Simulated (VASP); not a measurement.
A run of VASP 6.6.1 is set up as follows.

File INCAR:

```
SYSTEM = Ni
ALGO = Normal
EDIFF = 1E-6
ENCUT = 520
GGA = PE
ISIF = 2
ISMEAR = -1
LASPH = .TRUE.
LCHARG = .FALSE.
LREAL = .FALSE.
LWAVE = .FALSE.
NBANDS = 11
NELM = 80
PREC = Accurate
SIGMA = 0.05
```

Contents of KPOINTS:

```
k-points
0
G
  18 18 18
  0 0 0
```

Contents of POSCAR:

```
Ni
1.0
    0.0000000000      1.7679500000      1.7679500000
    1.7679500000      0.0000000000      1.7679500000
    1.7679500000      1.7679500000      0.0000000000
Ni
1
Direct
    0.0000000000      0.0000000000      0.0000000000
```

Potentials or basis: VASP PAW PBE potentials, release 64 (Ni).

Launch:

```console
$ cat potpaw_PBE.64/Ni/POTCAR > POTCAR
$ mpirun -np 1 vasp_std > vasp.out
```

Problem. What does it give for the band gap on the k mesh?

Solution. Zero (band 5 reaches 9.13 eV, above the bottom of band 6 at 8.20 eV).

Problem. Estimate the pressure.

Solution. -3.9 GPa.

Caveat: the run has no spin polarisation. Spin polarisation is off, so any magnetic state and its effect on volume and gap are missing.

Timing: the PBE single point behind this took 9.6 s on one MPI rank of Intel Xeon 6975P-C (Granite Rapids). The host was shared with other jobs, which can slow a run.
